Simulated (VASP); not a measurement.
Set up this calculation in VASP 6.6.1, as the native input.

```yaml
Task: single point
Functional: PBE
Potentials_or_basis: VASP PAW PBE potentials, release 64 (Si, O)
Cutoff: 600 eV
k_mesh: 4 × 4 × 2, shifted
Occupations: fermi-dirac, width 0.01 eV
Spin: no spin polarisation
Dipole_correction: no
Further_INCAR_settings: ALGO = Normal; EDIFF = 1e-06; NBANDS = 63; ISYM = 0
```

The structure of SiO2 lies in POSCAR:

```
SiO2
1.0
    5.0208190288     -0.0000000007      0.0000000000
   -2.5104095150      4.3481568264      0.0000000000
    0.0000000000      0.0000000000     11.0185484200
Si O
6 12
Direct
    0.0000000000      0.4764746600      0.1666666667
    0.5235253400      0.5235253400      0.0000000000
    0.4764746600      0.0000000000      0.3333333333
    0.0000000000      0.4764746600      0.6666666667
    0.5235253400      0.5235253400      0.5000000000
    0.4764746600      0.0000000000      0.8333333333
    0.1585800900      0.7441371900      0.2694252500
    0.5855571000      0.8414199100      0.4360919167
    0.2558628100      0.4144429000      0.1027585833
    0.4144429000      0.2558628100      0.3972414167
    0.8414199100      0.5855571000      0.0639080833
    0.7441371900      0.1585800900      0.2305747500
    0.1585800900      0.7441371900      0.7694252500
    0.5855571000      0.8414199100      0.9360919167
    0.2558628100      0.4144429000      0.6027585833
    0.4144429000      0.2558628100      0.8972414167
    0.8414199100      0.5855571000      0.5639080833
    0.7441371900      0.1585800900      0.7305747500
```

The input as run:

INCAR

```
SYSTEM = SiO2
PREC = Accurate
ENCUT = 600
EDIFF = 1E-6
ISMEAR = -1
SIGMA = 0.01
LREAL = .False.
LASPH = .True.
NELM = 120
ALGO = Normal
ISIF = 2
LWAVE = .False.
LCHARG = .False.
GGA = PE
ISYM = 0
NBANDS = 63
GGA_COMPAT = .False.
```

KPOINTS

```
Automatic mesh
0
Gamma
  4 4 2
  0.5 0.5 0.5
```

Potentials or basis: VASP PAW PBE potentials, release 64 (Si, O).

The run is started by

```sh
$ cat potpaw_PBE.64/Si/POTCAR potpaw_PBE.64/O/POTCAR > POTCAR
$ mpirun -np 1 vasp_std > vasp.out
```

It gave:

```
Pressure               : -0.2 GPa
Largest force          : 0.018 eV/Å
Band gap on the k mesh : 6.09 eV
```

Caveat: a shifted mesh leaves out Γ, where band edges can lie.

Wall time 29 min on 1 thread of Intel Xeon 8259CL, with other jobs on the host, peak memory 0.78 GiB.
